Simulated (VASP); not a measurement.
Runs of VASP 6.6.1 on TiTe2. The structure is that of space group P-3m1 (No. 164), or close to it. The cells are those of the table. 

| cell | gap on the mesh (eV) | pressure (GPa) | largest force (eV/Å) |
| --- | --- | --- | --- |
| a = 3.673, b = 3.673, c = 6.320 Å, angles 90.0, 90.0, 120.0°, 3 atoms | none | 1.6 | 0.46 |
| a = 3.726, b = 3.726, c = 6.410 Å, angles 90.0, 90.0, 120.0°, 3 atoms | none | (a) | 0.06 |
| a = 3.777, b = 3.777, c = 6.498 Å, angles 90.0, 90.0, 120.0°, 3 atoms | none | -4.0 | 0.28 |
| a = 3.875, b = 3.875, c = 6.667 Å, angles 90.0, 90.0, 120.0°, 3 atoms | none | -7.7 | 0.84 |

Alike in all rows: task single point; level LDA; potentials or basis VASP PAW LDA potentials, release 64 (Ti_sv, Te); no spin polarisation; k mesh 8 × 8 × 4; cutoff (eV) 500; smearing fermi-dirac 0.05 eV.

Q: Fill in the values left out.

A: (a) -1.5.

Caveats: spin-orbit coupling is left out, which moves the levels of the heavy elements; the cell stands under tension (at least some runs).

A k mesh can miss the band edges, and the runs leave out spin-orbit coupling on Te.

A gap of «none» marks levels without a gap at the run's occupations.

Run times: 4 timed runs behind this (LDA single point; inputs of 3 atoms) needed 20 to 53 s of wall time each, on one MPI rank of Intel Xeon (Emerald Rapids) or Intel Xeon 8481C. Launch command: `mpirun -np 1 vasp_std > vasp.out`. The hosts were shared, so the times are rough.
